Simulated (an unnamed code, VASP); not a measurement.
**Co: VASP beside the unnamed code**

```
CELL_PARAMETERS angstrom
-1.40414 1.40414 1.40414
1.40414 -1.40414 1.40414
1.40414 1.40414 -1.40414
ATOMIC_POSITIONS crystal
Co 0.00000 0.00000 0.00000
```

Alike in both runs: task relaxation of cell and atoms; functional PBEsol; k mesh 16 × 16 × 16; occupations fermi-dirac, width 0.05 eV; collinear spin.

|  | VASP | unnamed code |
| --- | --- | --- |
| version | VASP 6.6.1 | unnamed code |
| potentials or method | VASP PAW PBE potentials, release 64 (Co) | plane waves (420 eV) with PAW, scalar-relativistic |
| plane-wave cutoff (eV) | 600 | 420 |
| valence electrons in the cell | 9 | 17 |

The unnamed code gave:

| Quantity | Value |
| --- | --- |
| net moment per atom (μB) | 1.70 |
| size of the moment on the site where the two differ most (μB) | 1.76 |
| relaxed volume (Å³/atom) | 10.58 |
| relaxed length of the cell vector where the two differ most in proportion (Å) | 2.395 |

Problem. Which values does VASP return?

Solution. net moment per atom (μB): 1.69; size of the moment on the site where the two differ most (μB): 1.70; relaxed volume (Å³/atom): 10.53; relaxed length of the cell vector where the two differ most in proportion (Å): 2.392.

VASP's potentials were made for PBE, not for PBEsol, and the unnamed code warns of the same on its side. Site moments also hang on the region over which each program counts them. VASP's potentials hold 9 valence electrons a cell and the unnamed code's 17, so a difference there can come from the potentials and not from the codes.
